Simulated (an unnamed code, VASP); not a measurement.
**Ta in VASP and in the unnamed code**

POSCAR

```
Ta
1.0
   -1.7008184000      1.6512800000      1.6512800000
    1.7008184000     -1.6512800000      1.6512800000
    1.7008184000      1.6512800000     -1.6512800000
Ta
1
Direct
    0.0000000000      0.0000000000      0.0000000000
```

INCAR.step1

```
PREC = Accurate ; ENCUT = 520
ISMEAR = 0 ; SIGMA = 0.15
LREAL = F ; LASPH = T
NELM = 60 ; NBANDS = 12
GGA = PE ; ALGO = Normal
EDIFF = 1E-4 ; LWAVE = T
LCHARG = F
```

The input INCAR.step2:

```
PREC = Accurate ; ENCUT = 520
EDIFF = 1E-7 ; ISMEAR = 0
SIGMA = 0.15 ; LREAL = F
LASPH = T ; NELM = 60
ALGO = Normal ; ISIF = 2
LWAVE = F ; LCHARG = F
METAGGA = R2SCAN ; LMIXTAU = T
NBANDS = 12 ; ISTART = 1
```

File KPOINTS:

```
regular mesh
0
Gamma
  20 20 20
```

Input for the unnamed code:

```yaml
crystal:
  lattice:
    - [-1.7008184, 1.65128, 1.65128]
    - [1.7008184, -1.65128, 1.65128]
    - [1.7008184, 1.65128, -1.65128]
  atoms:
    - { symbol: Ta, position: [0.0, 0.0, 0.0] }
basis:
  ecutwfc: 500
kpoints:
  mp_grid: { grid: [20, 20, 20] }
hamiltonian:
  xc: r2scan
scf:
  occupations: { method: gaussian, width: 0.15 }
output:
  forces: true
  stress: true
  eigenvalues: true
```

Change from the starting cell: strain +0.0300 x Voigt [1, 0, 0, 0, 0, 0], atoms carried along.

Alike in both runs: task single point; functional r2SCAN; k mesh 20 × 20 × 20; occupations gaussian, width 0.15 eV; no spin polarisation.

|  | VASP | unnamed code |
| --- | --- | --- |
| version | VASP 6.6.1 | unnamed code |
| potentials or method | VASP PAW PBE potentials, release 64 (Ta_pv) | scalar-relativistic, plane waves, PAW |
| plane-wave cutoff (eV) | 520 | 500 |
| valence electrons in the cell | 11 | 13 |

|  | VASP | unnamed code | unnamed code less VASP |
| --- | --- | --- | --- |
| gap on the k mesh at the Fermi level (eV) | none | none | - |
| pressure (GPa) | -4.6 | -5.2 | -0.56 |
| traceless stress, the component that is largest in VASP (GPa) | -2.07 | -2.08 | -0.009 |

VASP's potentials were made for PBE, not for r2SCAN. A gap of «none» marks a metal or a gap that the smearing closes. The functional is the same, so the differences come from potentials, cutoffs and numerics. VASP's potentials hold 11 valence electrons a cell and the unnamed code's 13, so a difference there can come from the potentials and not from the codes.

Spin-orbit coupling is off throughout.

How long it took:

|  | VASP | unnamed code |
| --- | --- | --- |
| wall time | not given | 31 s |
| run on | 1 core | 1 thread |
| processor | Intel Xeon 6975P-C (Granite Rapids) | Intel Xeon at 2.5 GHz (Skylake/Cascade Lake) |
| launch command | `mpirun -np 1 vasp_std > vasp.out` | `dft run input.yaml --threads 1 --pin off --max-ram 2560MiB --backend cpu --events-out ev --progress --plain --runs-dir out` |

Each run was timed once on a shared host, so it is rough. A run may also have computed things that aren't shown. The unnamed code was a development build.
